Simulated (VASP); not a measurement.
# Pt (P4/mmm) in VASP: a series of runs

Pt is run at these levels: PBE; tasks: electric field gradients.

All numbers are computed with VASP 6.6.1; they aren't measurements. Logs are shortened: lines on timing, memory, paths and dates and some standing lists are left out, and cuts for length are marked.

## Step 1: The cell of the first run

Symmetry: P4/mmm, No. 123, tetragonal system. Conventional cell: a = 2.651 Å, b = 2.651 Å, c = 2.625 Å, α = 90.00°, β = 90.00°, γ = 90.00°. Within 3.5 Å of Pt (site symmetry 4/mmm) lie 6 Pt at 2.62 to 2.65 Å.

This isn't the form of Pt at room conditions, which is fcc.

## Step 2: Electric field gradients, PBE (x and y stretched by +1 %, z held)

Input file INCAR:

```
PREC = Accurate
ENCUT = 400
EDIFF = 1E-8
ISMEAR = -1
SIGMA = 0.08
LREAL = False
LASPH = True
NELM = 120
ALGO = Normal
ISIF = 2
LWAVE = False
LCHARG = False
GGA = PE
LEFG = True
NBANDS = 11
GGA_COMPAT = False
```

Input file KPOINTS:

```
Automatic mesh
0
Gamma
  12 12 12
```

Input file POSCAR:

```
Pt
1.0
    2.6511969000      0.0000000000      0.0000000000
    0.0000000000      2.6511969000      0.0000000000
    0.0000000000      0.0000000000      2.6249474257
Pt
1
Direct
    0.0000000000      0.0000000000      0.0000000000
```

Potentials or basis: VASP PAW PBE potentials, release 64 (Pt).

On the command line:

```bash
$ cat potpaw_PBE.64/Pt/POTCAR > POTCAR
$ mpirun -np 1 vasp_std > vasp.out
```

OUTCAR:

```text
PREC = Accurate
   ENCUT = 400
   EDIFF = 1E-8
   ISMEAR = -1
   LREAL = False
   LASPH = True
   NELM = 120
   ISIF = 2
   GGA = PE

 ion  position               nearest neighbor table
   1  0.000  0.000  0.000-

  LATTYP: Found a simple tetragonal cell.
 ALAT       =     2.6511969000
 C/A-ratio  =     0.9900990099

  Lattice vectors:

 A1 = (   2.6511969000,   0.0000000000,   0.0000000000)
 A2 = (   0.0000000000,   2.6511969000,   0.0000000000)
 A3 = (   0.0000000000,   0.0000000000,   2.6249474257)

Analysis of symmetry for initial positions (statically):
=====================================================================
 Subroutine PRICEL returns:
 Original cell was already a primitive cell.

 Routine SETGRP: Setting up the symmetry group for a
 simple tetragonal supercell.

 Subroutine GETGRP returns: Found 16 space group operations
 (whereof 16 operations were pure point group operations)
 out of a pool of 16 trial point group operations.

The static configuration has the point symmetry D_4h.

Analysis of symmetry for dynamics (positions and initial velocities):
=====================================================================
 Subroutine PRICEL returns:
 Original cell was already a primitive cell.

 Routine SETGRP: Setting up the symmetry group for a
 simple tetragonal supercell.

 Subroutine GETGRP returns: Found 16 space group operations
 (whereof 16 operations were pure point group operations)
 out of a pool of 16 trial point group operations.

The dynamic configuration has the point symmetry D_4h.

 Subroutine INISYM returns: Found 16 space group operations
 (whereof 16 operations are pure point group operations),
 and found     1 'primitive' translations

----------------------------------------------------------------------------------------

                                     Primitive cell

  volume of cell :      18.4503

  direct lattice vectors                    reciprocal lattice vectors
     2.651196900  0.000000000  0.000000000     0.377188130  0.000000000  0.000000000
     0.000000000  2.651196900  0.000000000     0.000000000  0.377188130  0.000000000
     0.000000000  0.000000000  2.624947426     0.000000000  0.000000000  0.380960011

  length of vectors
     2.651196900  2.651196900  2.624947426     0.377188130  0.377188130  0.380960011

  position of ions in fractional coordinates (direct lattice)
     0.000000000  0.000000000  0.000000000

  ion indices of the primitive-cell ions
   primitive index   ion index
                 1           1

----------------------------------------------------------------------------------------

 KPOINTS: Automatic mesh

Automatic generation of k-mesh.
 Grid dimensions read from file:
 generate k-points for:   12   12   12

 Generating k-lattice:

  Cartesian coordinates                     Fractional coordinates (reciprocal lattice)
     0.031432344  0.000000000  0.000000000     0.083333333  0.000000000  0.000000000
     0.000000000  0.031432344  0.000000000     0.000000000  0.083333333  0.000000000
     0.000000000  0.000000000  0.031746668     0.000000000  0.000000000  0.083333333

  Length of vectors
     0.031432344  0.031432344  0.031746668

  Shift w.r.t. Gamma in fractional coordinates (k-lattice)
     0.000000000  0.000000000  0.000000000

 Subroutine IBZKPT returns following result:
 ===========================================

 Found    196 irreducible k-points:

 Following reciprocal coordinates:
            Coordinates               Weight
  0.000000  0.000000  0.000000      1.000000
  0.083333  0.000000  0.000000      4.000000
  0.166667  0.000000  0.000000      4.000000
  0.250000  0.000000  0.000000      4.000000
  0.333333  0.000000  0.000000      4.000000
  0.416667  0.000000  0.000000      4.000000
[... 16 lines left out ...]
  0.333333  0.333333  0.000000      4.000000
  0.416667  0.333333  0.000000      8.000000
 [... further k-points ...]
   k-points           NKPTS =    196   k-points in BZ     NKDIM =    196   number of bands    NBANDS=     11
   number of dos      NEDOS =    301   number of ions     NIONS =      1
   total plane-waves  NPLWV =   5832
   dimension x,y,z NGX =    18 NGY =   18 NGZ =   18
   dimension x,y,z NGXF=    36 NGYF=   36 NGZF=   36
   ions per type =               1
   NGX,Y,Z   is equivalent  to a cutoff of  11.29, 11.29, 11.40 a.u.
   NGXF,Y,Z  is equivalent  to a cutoff of  22.57, 22.57, 22.80 a.u.
 SYSTEM =  unknown system
   PREC   = accura    normal or accurate (medium, high low for compatibility)
   ISTART =      0    job   : 0-new  1-cont  2-samecut
   ICHARG =      2    charge: 1-file 2-atom 10-const
   ISPIN  =      1    spin polarized calculation?
   LNONCOLLINEAR =      F non collinear calculations
   LSORBIT =      F    spin-orbit coupling
   LASPH  =      T    aspherical Exc in radial PAW
   ENCUT  =  400.0 eV  29.40 Ry    5.42 a.u.   4.32  4.32  4.28*2*pi/ulx,y,z
   NELM   =    120;   NELMIN=  2; NELMDL= -5     # of ELM steps
   EDIFF  = 0.1E-07   stopping-criterion for ELM
   LREAL  =      F    real-space projection
   EDIFFG = 0.1E-06   stopping-criterion for IOM
   NSW    =      0    number of steps for IOM
   IBRION =     -1    ionic relax: 0-MD 1-quasi-New 2-CG
   NFREE  =      0    steps in history (QN), initial steepest desc. (CG)
   ISIF   =      2    stress and relaxation
   ISYM   =      2    0-nonsym 1-usesym 2-fastsym
   POTIM  = 0.5000    time-step for ionic-motion
   TEBEG  =    0.0;   TEEND  =   0.0 temperature during run
   PSTRESS=    0.0 pullay stress
   NELECT =      10.0000    total number of electrons
   NUPDOWN=      -1.0000    fix difference up-down
   EMIN   =  10.00;   EMAX   =-10.00  energy-range for DOS
   EFERMI =   0.00;   METHOD = LEGACY
   ISMEAR =    -1;   SIGMA  =   0.08  broadening in eV -4-tet -1-fermi 0-gaus
   EFERMI_NEDOS =   21; number of points for ismear=-14 and -15
   IALGO  =     38    algorithm
   IMIX   =      4    mixing-type and parameters
     AMIX     =   0.40;   BMIX     =  1.00
     AMIX_MAG =   1.60;   BMIX_MAG =  1.00
  volume/ion in A,a.u.               =      18.45       124.51
  Fermi-wavevector in a.u.,A,eV,Ry     =   1.334771  2.522351 24.240311  1.781613
  Thomas-Fermi vector in A             =   2.463526
   LORBIT       =      0    0 simple, 1 ext, 2 COOP (PROOUT), +10 PAW based schemes
   GGA     = PE    functional components
   LHFCALC =     F    Hartree Fock is set to
   AEXX    =    0.0000 exact exchange contribution
   IVDW    =     0    specifies the selected vdW correction
   LEPSILON=     F    determine dielectric tensor
   LRPA    =     F    only Hartree local field effects (RPA)
 non-spin polarized calculation
  energy-cutoff  :      400.00
  volume of cell :       18.45
 maximum number of plane-waves:       345
 NGX is ok and might be reduce to    18
   NGX =  9   NGY =  9   NGZ =  9

 number of electron      10.0000004 magnetization

 Free energy of the ion-electron system (eV)
  ---------------------------------------------------
  ext. energy  EPLUGINS =         0.00000000
  ---------------------------------------------------
  free energy    TOTEN  =        -5.65946009 eV

  energy without entropy =       -5.63055605  energy(sigma->0) =       -5.64500807

 E-fermi :   7.8175     XC(G=0): -12.1523

 val. band max:        7.8151902782   @ k =   0.4167   0.1667   0.0000
 cond. band min:       7.8259585577   @ k =   0.0833   0.0833   0.0833
 fundamental gap:      0.0107682795
 Fermi energy:         7.8174776659

 k-point     1 :       0.0000    0.0000    0.0000
  band No.  band energies     occupation
      1      -0.3177      2.00000
      2       2.3861      2.00000
      3       2.4598      2.00000
      4       8.0930      0.06188
      5       8.1505      0.03064
      6       8.1505      0.03064
      7      22.7871      0.00000
      8      22.7871      0.00000
      9      23.1985      0.00000
     10      28.4958      0.00000
     11      31.1041      0.00000

 k-point     2 :       0.0833    0.0000    0.0000
  band No.  band energies     occupation
      1      -0.1304      2.00000
      2       2.4329      2.00000
      3       2.6138      2.00000
      4       7.9293      0.39623
      5       7.9906      0.20603
      6       8.1631      0.02623
      7      21.5164      0.00000
      8      23.1211      0.00000
      9      23.5303      0.00000
     10      29.2532      0.00000
     11      30.1789      0.00000
[... 295 lines left out ...]
 k-point    24 :       0.4167    0.3333    0.0000
  band No.  band energies     occupation
      1       2.9087      2.00000
      2       3.1308      2.00000
      3       6.5407      2.00000
      4       6.8571      1.99999
      5       6.9115      1.99998
      6       9.3856      0.00000
      7      14.1415      0.00000
      8      19.3869      0.00000
      9      23.2450      0.00000
     10      28.5366      0.00000
     11      31.2739      0.00000

 [... further k-points ...]

------------------------ aborting loop because EDIFF is reached ----------------------------------------

  FORCE on cell =-STRESS in cart. coord.  units (eV):
  Direction    XX          YY          ZZ          XY          YZ          ZX
  --------------------------------------------------------------------------------------
  -------------------------------------------------------------------------------------
  Total       -0.5814410     -0.5814410     -0.1907075      0.0000000     -0.0000000     -0.0000000
  in kB      -50.4907327    -50.4907327    -16.5605144      0.0000000     -0.0000000     -0.0000000
  external PRESSURE =     -39.1806599 kB  Pullay stress =       0.0000000 kB

 VOLUME and BASIS-vectors are now :
 -----------------------------------------------------------------------------
  energy-cutoff  :      400.00
  volume of cell :       18.45
      direct lattice vectors                 reciprocal lattice vectors
     2.651196900  0.000000000  0.000000000     0.377188130  0.000000000  0.000000000
     0.000000000  2.651196900  0.000000000     0.000000000  0.377188130  0.000000000
     0.000000000  0.000000000  2.624947426     0.000000000  0.000000000  0.380960011

 POSITION                                       TOTAL-FORCE (eV/Angst)
 -----------------------------------------------------------------------------------
      0.00000      0.00000      0.00000         0.000000      0.000000      0.000000
 -----------------------------------------------------------------------------------
    total drift:                                0.000000      0.000000      0.000000

  FREE ENERGIE OF THE ION-ELECTRON SYSTEM (eV)
  ---------------------------------------------------
  free  energy   TOTEN  =        -5.6594600863 eV

  energy  without entropy=       -5.6305560516  energy(sigma->0) =       -5.64500807

 Electric field gradients (V/A^2)
---------------------------------------------------------------------
 ion       V_xx      V_yy      V_zz      V_xy      V_xz      V_yz
---------------------------------------------------------------------
   1       3.629     3.629    -7.257    -0.000     0.000     0.000
---------------------------------------------------------------------

 Electric field gradients after diagonalization (V/A^2)
 (convention: |V_zz| > |V_xx| > |V_yy|)
----------------------------------------------------------------------
 ion       V_xx      V_yy      V_zz     asymmetry (V_yy - V_xx)/ V_zz
----------------------------------------------------------------------
   1       3.629     3.629    -7.257       0.000
----------------------------------------------------------------------

           NMR quadrupolar parameters

 Cq : quadrupolar parameter    Cq=e*Q*V_zz/h
 eta: asymmetry parameters     (V_yy - V_xx)/ V_zz
 Q  : nuclear electric quadrupole moment in mb (millibarn)
----------------------------------------------------------------------
 ion       Cq(MHz)       eta       Q (mb)
----------------------------------------------------------------------
   1      -0.018       0.000       1.000
----------------------------------------------------------------------
```

Run time: 20 s. Hardware: 1 thread of Intel Xeon 8481C, shared host; peak memory 0.14 GiB.

What came out:

* Free energy: -5.6595 eV
* Pressure: -3.9 GPa
* Band gap on the k mesh: zero (bands 5 and 6 overlap by 2.95 eV)
* Largest electric field gradient by atom: Pt -7.3 V/Å²

Levels at points of the mesh, in eV from the Fermi level:
| k point | band 2 | band 3 | band 4 | band 5 | band 6 | band 7 | band 8 | band 9 |
| --- | --- | --- | --- | --- | --- | --- | --- | --- |
| (0.00, 0.00, 0.00) | -5.43 | -5.36 | 0.28 | 0.33 | 0.33 | 14.97 | 14.97 | 15.38 |
| (0.50, 0.00, 0.00) | -4.87 | -1.74 | -1.65 | -0.36 | 0.52 | 4.24 | 16.58 | 19.46 |
| (0.50, 0.50, 0.00) | -4.53 | -1.29 | -1.29 | 1.81 | 4.45 | 4.45 | 9.10 | 13.23 |
| (0.00, 0.00, 0.50) | -4.78 | -1.81 | -1.81 | -0.28 | 0.49 | 4.52 | 16.46 | 19.41 |
| (0.50, 0.00, 0.50) | -4.36 | -1.44 | -1.35 | 1.90 | 4.54 | 4.59 | 9.32 | 13.30 |
| (0.50, 0.50, 0.50) | -4.61 | -4.50 | 1.96 | 2.06 | 9.89 | 9.91 | 9.91 | 10.12 |

Electric field gradients, principal values (V/Å²):
```tsv
atom	least	middle	greatest (by size)
1 Pt	3.629	3.629	-7.257
```

Caveat: the cell differs from its parent crystal (x and y stretched by +1 %, z held); the cell stands under tension; without QUAD_EFG the Cq values of the log hold for a quadrupole moment of 1 mb, not for the nuclei; spin-orbit coupling is left out, which moves the levels of the heavy elements.

(Part 1 of 2 ends here.)
